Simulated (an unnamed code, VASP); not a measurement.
## Two plane-wave programs on P

The input INCAR:

```
PREC = Accurate
ENCUT = 520
EDIFF = 1E-7
ISMEAR = 0
SIGMA = 0.02
LREAL = F
LASPH = T
NELM = 80
ALGO = Normal
ISIF = 2
LWAVE = F
LCHARG = T
GGA = PS
LELF = T
LVHAR = T
NBANDS = 18
```

The input KPOINTS:

```
Automatic mesh
0
Gamma
  8 1 6
```

File POSCAR:

```
P
1.0
    3.3336326011      0.0000000000      0.0000000000
    0.0000000000     35.3978690260      0.0000000000
    0.0000000000      0.0000000000      4.5034637553
P
4
Direct
    0.0000000000      0.9703143688      0.5857314643
    0.0000000000      0.0296856312      0.4142685357
    0.5000000000      0.0296856312      0.0857314643
    0.5000000000      0.9703143688      0.9142685357
```

Input for the unnamed code:

```yaml
crystal:
  lattice:
    - [3.3336326011, 0.0, 0.0]
    - [0.0, 35.397869026, 0.0]
    - [0.0, 0.0, 4.5034637553]
  atoms:
    - { symbol: P, position: [0.0, 0.9703143688, 0.5857314643] }
    - { symbol: P, position: [0.0, 0.0296856312, 0.4142685357] }
    - { symbol: P, position: [0.5, 0.0296856312, 0.0857314643] }
    - { symbol: P, position: [0.5, 0.9703143688, 0.9142685357] }
basis:
  ecutwfc: 420
kpoints:
  mp_grid: { grid: [8, 1, 6] }
  band_path: { path: [VBM, CBM], npoints: 2 }
hamiltonian:
  xc: pbesol
scf:
  occupations: { method: gaussian, width: 0.02 }
output:
  forces: true
  stress: true
  eigenvalues: true
checkpoint:
  read: start.run
  write: ck
  compress: false
  write_wavefunctions: false
  write_every: 100000
```

Alike in both runs: task single point; functional PBEsol; k mesh 8 × 1 × 6; occupations gaussian, width 0.02 eV; no spin polarisation.

|  | VASP | unnamed code |
| --- | --- | --- |
| version | VASP 6.6.1 | unnamed code |
| potentials or method | VASP PAW PBE potentials, release 64 (P) | scalar-relativistic, plane waves, PAW |
| plane-wave cutoff (eV) | 520 | 420 |
| valence electrons in the cell | 20 | 20 |

```tsv
	VASP	unnamed code	unnamed code less VASP
gap on the k mesh at the Fermi level (eV)	0.88	0.86	-0.016
least direct gap on the mesh (eV)	0.88	0.86	-0.016
rms of the force components (eV/Å)	0.012	0.001	-0.0102
```

VASP's potentials were made for PBE, not for PBEsol. Atom by atom the forces differ by 0.012 eV/Å (rms over components).

Run times:

- unnamed code: 34 s of wall time on 1 thread of an Intel Xeon Platinum 8259CL (Skylake/Cascade Lake), started by `dft run input.yaml --threads 1 --pin off --max-ram 2560MiB --backend cpu --events-out ev --progress --plain --runs-dir out`.

Each run was timed once on a host shared with other jobs, which can slow it. A run may also have computed things that aren't shown. The unnamed code was a development build.
